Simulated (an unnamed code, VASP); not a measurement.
## Two plane-wave programs on B27P28

```
B P
1.0
    -6.82229    0.00000    6.82229
    -6.82229   -6.82229    0.00000
     0.00000   -6.82229    6.82229
B P
27 28
Direct
  0.33333 0.33333 0.00000
  0.33333 0.00000 0.00000
  0.33333 0.66667 0.00000
  0.33333 0.33333 0.33333
  0.33333 0.00000 0.33333
  0.33333 0.66667 0.33333
  0.33333 0.33333 0.66667
  0.33333 0.00000 0.66667
  0.33333 0.66667 0.66667
  0.66667 0.33333 0.00000
  0.66667 0.00000 0.00000
  0.66667 0.66667 0.00000
  0.66667 0.33333 0.33333
  0.66667 0.00000 0.33333
  0.66667 0.66667 0.33333
  0.66667 0.33333 0.66667
  0.66667 0.00000 0.66667
  0.66667 0.66667 0.66667
  0.00000 0.33333 0.00000
  0.00000 0.00000 0.00000
  0.00000 0.66667 0.00000
  0.00000 0.33333 0.33333
  0.00000 0.00000 0.33333
  0.00000 0.66667 0.33333
  0.00000 0.33333 0.66667
  0.00000 0.00000 0.66667
  0.00000 0.66667 0.66667
  0.08333 0.41667 0.08333
  0.08333 0.08333 0.08333
  0.08333 0.75000 0.08333
  0.08333 0.41667 0.41667
  0.08333 0.08333 0.41667
  0.08333 0.75000 0.41667
  0.08333 0.41667 0.75000
  0.08333 0.08333 0.75000
  0.08333 0.75000 0.75000
  0.41667 0.41667 0.08333
  0.41667 0.08333 0.08333
  0.41667 0.75000 0.08333
  0.41667 0.41667 0.41667
  0.41667 0.08333 0.41667
  0.41667 0.75000 0.41667
  0.41667 0.41667 0.75000
  0.41667 0.08333 0.75000
  0.41667 0.75000 0.75000
  0.75000 0.41667 0.08333
  0.75000 0.08333 0.08333
  0.75000 0.75000 0.08333
  0.75000 0.41667 0.41667
  0.75000 0.08333 0.41667
  0.75000 0.75000 0.41667
  0.75000 0.41667 0.75000
  0.75000 0.08333 0.75000
  0.75000 0.75000 0.75000
  0.16667 0.50000 0.16667
```

Alike in both runs: task relaxation of the atoms; functional PBE; k mesh 1 × 1 × 1; occupations gaussian, width 0.01 eV; collinear spin.

```csv
,VASP,unnamed code
version,VASP 6.6.1,unnamed code
potentials or method,"VASP PAW PBE potentials, release 64 (B, P)","scalar-relativistic, plane waves, PAW"
plane-wave cutoff (eV),520,420
valence electrons in the cell,221,221
```

The unnamed code gave:

* net moment per atom (μB): 0.05
* size of the moment on the site where the two differ most (μB): 0.23

What did VASP give for the same quantities?

net moment per atom (μB): 0.05; size of the moment on the site where the two differ most (μB): 0.26.

Site moments also hang on the region over which each program counts them.

The k mesh is coarse, so the values compare programs but aren't converged.

Run times:

- unnamed code: 17 s of wall time on 4 threads of an Intel Xeon 6975P-C (Granite Rapids), started by `dft run input.yaml --threads 4 --pin off --max-ram 10240MiB --backend cpu --events-out ev --progress --plain --runs-dir out`.

Each time is that of a single run on a shared host, so it is rough. The unnamed code's time covers its whole relaxation, of 5 steps. The unnamed code was a development build.
